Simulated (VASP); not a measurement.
# GaSb (F-43m) in VASP: single point with PBE

Aim: the single point of GaSb with PBE.

Everything below comes from runs of VASP 6.6.1. Logs are shortened: lines on timing, memory, paths and dates and some standing lists are left out, and cuts for length are marked.

## 1. The cell of the first run

Symmetry: F-43m, No. 216, cubic system. The conventional cell has a = 6.214 Å, b = 6.214 Å, c = 6.214 Å, α = 90.00°, β = 90.00°, γ = 90.00°. Within 3.5 Å of Ga (site symmetry -43m) lie 4 Sb at 2.69 Å. Sb (site symmetry -43m) has 4 Ga at 2.69 Å within 3.5 Å.

## 2. Single point, PBE

Input file INCAR:

```
PREC = Accurate
ENCUT = 500
EDIFF = 1E-6
ISMEAR = 0
SIGMA = 0.1
LREAL = False
LASPH = True
NELM = 120
ALGO = Normal
ISIF = 2
LWAVE = False
LCHARG = False
GGA = PE
NBANDS = 16
GGA_COMPAT = False
```

Input file KPOINTS:

```
Automatic mesh
0
Gamma
  12 12 12
```

Input file POSCAR:

```
GaSb
1.0
    0.0000000000      3.1071657094      3.1071657094
    3.1071657094      0.0000000000      3.1071657094
    3.1071657094      3.1071657094      0.0000000000
Ga Sb
1 1
Direct
    0.0000000000      0.0000000000      0.0000000000
    0.2500000000      0.2500000000      0.2500000000
```

Potentials or basis: VASP PAW PBE potentials, release 64 (Ga_d, Sb).

Run with:

```console
> cat potpaw_PBE.64/Ga_d/POTCAR potpaw_PBE.64/Sb/POTCAR > POTCAR
> mpirun -np 1 vasp_std > vasp.out
```

OUTCAR:

```text
PREC = Accurate
   ENCUT = 500
   EDIFF = 1E-6
   ISMEAR = 0
   LREAL = False
   LASPH = True
   NELM = 120
   ISIF = 2
   GGA = PE

 ion  position               nearest neighbor table
   1  0.000  0.000  0.000-   2 2.69   2 2.69   2 2.69   2 2.69
   2  0.250  0.250  0.250-   1 2.69   1 2.69   1 2.69   1 2.69

  LATTYP: Found a face centered cubic cell.
 ALAT       =     6.2143314188

  Lattice vectors:

 A1 = (   0.0000000000,   3.1071657094,   3.1071657094)
 A2 = (   3.1071657094,   0.0000000000,   3.1071657094)
 A3 = (   3.1071657094,   3.1071657094,   0.0000000000)

Analysis of symmetry for initial positions (statically):
=====================================================================
 Subroutine PRICEL returns:
 Original cell was already a primitive cell.

 Routine SETGRP: Setting up the symmetry group for a
 face centered cubic supercell.

 Subroutine GETGRP returns: Found 24 space group operations
 (whereof 24 operations were pure point group operations)
 out of a pool of 48 trial point group operations.

The static configuration has the point symmetry T_d .

Analysis of symmetry for dynamics (positions and initial velocities):
=====================================================================
 Subroutine PRICEL returns:
 Original cell was already a primitive cell.

 Routine SETGRP: Setting up the symmetry group for a
 face centered cubic supercell.

 Subroutine GETGRP returns: Found 24 space group operations
 (whereof 24 operations were pure point group operations)
 out of a pool of 48 trial point group operations.

The dynamic configuration has the point symmetry T_d .

 Subroutine INISYM returns: Found 24 space group operations
 (whereof 24 operations are pure point group operations),
 and found     1 'primitive' translations

----------------------------------------------------------------------------------------

                                     Primitive cell

  volume of cell :      59.9961

  direct lattice vectors                    reciprocal lattice vectors
     0.000000000  3.107165709  3.107165709    -0.160918357  0.160918357  0.160918357
     3.107165709  0.000000000  3.107165709     0.160918357 -0.160918357  0.160918357
     3.107165709  3.107165709  0.000000000     0.160918357  0.160918357 -0.160918357

  length of vectors
     4.394195887  4.394195887  4.394195887     0.278718770  0.278718770  0.278718770

  position of ions in fractional coordinates (direct lattice)
     0.000000000  0.000000000  0.000000000
     0.250000000  0.250000000  0.250000000

  ion indices of the primitive-cell ions
   primitive index   ion index
                 1           1
                 2           2

----------------------------------------------------------------------------------------

 KPOINTS: Automatic mesh

Automatic generation of k-mesh.
 Grid dimensions read from file:
 generate k-points for:   12   12   12

 Generating k-lattice:

  Cartesian coordinates                     Fractional coordinates (reciprocal lattice)
    -0.013409863  0.013409863  0.013409863     0.083333333  0.000000000  0.000000000
     0.013409863 -0.013409863  0.013409863     0.000000000  0.083333333  0.000000000
     0.013409863  0.013409863 -0.013409863     0.000000000  0.000000000  0.083333333

  Length of vectors
     0.023226564  0.023226564  0.023226564

  Shift w.r.t. Gamma in fractional coordinates (k-lattice)
     0.000000000  0.000000000  0.000000000

 Subroutine IBZKPT returns following result:
 ===========================================

 Found     72 irreducible k-points:

 Following reciprocal coordinates:
            Coordinates               Weight
  0.000000  0.000000  0.000000      1.000000
  0.083333  0.000000  0.000000      8.000000
  0.166667  0.000000  0.000000      8.000000
  0.250000  0.000000  0.000000      8.000000
  0.333333  0.000000  0.000000      8.000000
  0.416667  0.000000  0.000000      8.000000
[... 16 lines left out ...]
  0.500000  0.166667  0.000000     24.000000
 -0.416667  0.166667  0.000000     24.000000
 [... further k-points ...]
   k-points           NKPTS =     72   k-points in BZ     NKDIM =     72   number of bands    NBANDS=     16
   number of dos      NEDOS =    301   number of ions     NIONS =      2
   total plane-waves  NPLWV =  32768
   dimension x,y,z NGX =    32 NGY =   32 NGZ =   32
   dimension x,y,z NGXF=    64 NGYF=   64 NGZF=   64
   ions per type =               1   1
   NGX,Y,Z   is equivalent  to a cutoff of  12.11, 12.11, 12.11 a.u.
   NGXF,Y,Z  is equivalent  to a cutoff of  24.21, 24.21, 24.21 a.u.
 SYSTEM =  unknown system
   PREC   = accura    normal or accurate (medium, high low for compatibility)
   ISTART =      0    job   : 0-new  1-cont  2-samecut
   ICHARG =      2    charge: 1-file 2-atom 10-const
   ISPIN  =      1    spin polarized calculation?
   LNONCOLLINEAR =      F non collinear calculations
   LSORBIT =      F    spin-orbit coupling
   LASPH  =      T    aspherical Exc in radial PAW
   ENCUT  =  500.0 eV  36.75 Ry    6.06 a.u.   8.01  8.01  8.01*2*pi/ulx,y,z
   NELM   =    120;   NELMIN=  2; NELMDL= -5     # of ELM steps
   EDIFF  = 0.1E-05   stopping-criterion for ELM
   LREAL  =      F    real-space projection
   EDIFFG = 0.1E-04   stopping-criterion for IOM
   NSW    =      0    number of steps for IOM
   IBRION =     -1    ionic relax: 0-MD 1-quasi-New 2-CG
   NFREE  =      0    steps in history (QN), initial steepest desc. (CG)
   ISIF   =      2    stress and relaxation
   ISYM   =      2    0-nonsym 1-usesym 2-fastsym
   POTIM  = 0.5000    time-step for ionic-motion
   TEBEG  =    0.0;   TEEND  =   0.0 temperature during run
   PSTRESS=    0.0 pullay stress
   NELECT =      18.0000    total number of electrons
   NUPDOWN=      -1.0000    fix difference up-down
   EMIN   =  10.00;   EMAX   =-10.00  energy-range for DOS
   EFERMI =   0.00;   METHOD = LEGACY
   ISMEAR =     0;   SIGMA  =   0.10  broadening in eV -4-tet -1-fermi 0-gaus
   EFERMI_NEDOS =   21; number of points for ismear=-14 and -15
   IALGO  =     38    algorithm
   IMIX   =      4    mixing-type and parameters
     AMIX     =   0.40;   BMIX     =  1.00
     AMIX_MAG =   1.60;   BMIX_MAG =  1.00
  volume/ion in A,a.u.               =      30.00       202.44
  Fermi-wavevector in a.u.,A,eV,Ry     =   1.095951  2.071048 16.342083  1.201109
  Thomas-Fermi vector in A             =   2.232284
   LORBIT       =      0    0 simple, 1 ext, 2 COOP (PROOUT), +10 PAW based schemes
   GGA     = PE    functional components
   LHFCALC =     F    Hartree Fock is set to
   AEXX    =    0.0000 exact exchange contribution
   IVDW    =     0    specifies the selected vdW correction
   LEPSILON=     F    determine dielectric tensor
   LRPA    =     F    only Hartree local field effects (RPA)
 non-spin polarized calculation
 Gauss-broadening in eV      SIGMA  =   0.10
  energy-cutoff  :      500.00
  volume of cell :       60.00
 maximum number of plane-waves:      1546
   NGX = 17   NGY = 17   NGZ = 17

 number of electron      18.0000015 magnetization

 Free energy of the ion-electron system (eV)
  ---------------------------------------------------
  ext. energy  EPLUGINS =         0.00000000
  ---------------------------------------------------
  free energy    TOTEN  =        -7.37301668 eV

  energy without entropy =       -7.37287981  energy(sigma->0) =       -7.37294825

 E-fermi :   4.4514     XC(G=0):  -8.8863

 val. band max:        4.4018655559   @ k =   0.0000   0.0000   0.0000
 cond. band min:       4.7120699178   @ k =   0.5000   0.0000   0.0000
 fundamental gap:      0.3102043619
 Fermi energy:         4.4513798914

 k-point     1 :       0.0000    0.0000    0.0000
  band No.  band energies     occupation
      1     -10.5455      2.00000
      2     -10.5455      2.00000
      3     -10.5455      2.00000
      4     -10.5025      2.00000
      5     -10.5025      2.00000
      6      -6.7583      2.00000
[... 8 lines left out ...]
     15      12.9051      0.00000
     16      12.9051      0.00000

 k-point     2 :       0.0833    0.0000    0.0000
  band No.  band energies     occupation
      1     -10.5470      2.00000
      2     -10.5448      2.00000
      3     -10.5448      2.00000
      4     -10.5026      2.00000
      5     -10.5026      2.00000
      6      -6.6909      2.00000
[... 8 lines left out ...]
     15      12.4294      0.00000
     16      12.4294      0.00000

 k-point     3 :       0.1667    0.0000    0.0000
  band No.  band energies     occupation
      1     -10.5512      2.00000
      2     -10.5429      2.00000
      3     -10.5429      2.00000
      4     -10.5028      2.00000
      5     -10.5028      2.00000
      6      -6.4929      2.00000
[... 8 lines left out ...]
     15      11.9758      0.00000
     16      11.9758      0.00000

 k-point     4 :       0.2500    0.0000    0.0000
  band No.  band energies     occupation
      1     -10.5569      2.00000
      2     -10.5405      2.00000
      3     -10.5405      2.00000
      4     -10.5028      2.00000
      5     -10.5028      2.00000
      6      -6.1801      2.00000
[... 8 lines left out ...]
     15      11.9474      0.00000
     16      11.9474      0.00000
[... 324 lines left out ...]
 k-point    22 :       0.4167    0.1667    0.0000
  band No.  band energies     occupation
      1     -10.5688      2.00000
      2     -10.5351      2.00000
      3     -10.5339      2.00000
      4     -10.5056      2.00000
      5     -10.5012      2.00000
      6      -5.4404      2.00000
[... 8 lines left out ...]
     15      13.3400      0.00000
     16      14.1315      0.00000

 k-point    23 :       0.5000    0.1667    0.0000
  band No.  band energies     occupation
      1     -10.5708      2.00000
      2     -10.5345      2.00000
      3     -10.5333      2.00000
      4     -10.5047      2.00000
      5     -10.5017      2.00000
      6      -5.1233      2.00000
[... 8 lines left out ...]
     15      13.9583      0.00000
     16      14.1832      0.00000

 k-point    24 :      -0.4167    0.1667    0.0000
  band No.  band energies     occupation
      1     -10.5706      2.00000
      2     -10.5345      2.00000
      3     -10.5337      2.00000
      4     -10.5038      2.00000
      5     -10.5025      2.00000
      6      -5.0719      2.00000
[... 8 lines left out ...]
     15      12.9852      0.00000
     16      13.4297      0.00000

 [... further k-points ...]

------------------------ aborting loop because EDIFF is reached ----------------------------------------

  FORCE on cell =-STRESS in cart. coord.  units (eV):
  Direction    XX          YY          ZZ          XY          YZ          ZX
  --------------------------------------------------------------------------------------
  -------------------------------------------------------------------------------------
  Total        0.0210201      0.0210201      0.0210201      0.0000000      0.0000000     -0.0000000
  in kB        0.5613355      0.5613355      0.5613355      0.0000000      0.0000000     -0.0000000
  external PRESSURE =       0.5613355 kB  Pullay stress =       0.0000000 kB

 VOLUME and BASIS-vectors are now :
 -----------------------------------------------------------------------------
  energy-cutoff  :      500.00
  volume of cell :       60.00
      direct lattice vectors                 reciprocal lattice vectors
     0.000000000  3.107165709  3.107165709    -0.160918357  0.160918357  0.160918357
     3.107165709  0.000000000  3.107165709     0.160918357 -0.160918357  0.160918357
     3.107165709  3.107165709  0.000000000     0.160918357  0.160918357 -0.160918357

 POSITION                                       TOTAL-FORCE (eV/Angst)
 -----------------------------------------------------------------------------------
      0.00000      0.00000      0.00000        -0.000000     -0.000000     -0.000000
      1.55358      1.55358      1.55358         0.000000      0.000000      0.000000
 -----------------------------------------------------------------------------------
    total drift:                                0.000001      0.000001      0.000001

  FREE ENERGIE OF THE ION-ELECTRON SYSTEM (eV)
  ---------------------------------------------------
  free  energy   TOTEN  =        -7.3730166834 eV

  energy  without entropy=       -7.3728798134  energy(sigma->0) =       -7.37294825
```

Run time: 43 s. Hardware: 1 thread of Intel Xeon (Emerald Rapids), shared host; peak memory 0.22 GiB.

What came out:

```yaml
Free_energy: -7.3730 eV
Pressure: 0.1 GPa
Band_gap_on_the_k_mesh: zero (filled and empty bands touch)
```

Caveat: semilocal functionals underestimate gaps, and a narrow one can read as zero; spin-orbit coupling is left out, which moves the levels of the heavy elements.

The gap in the log of VASP goes by the Fermi energy; the results here count the filled bands.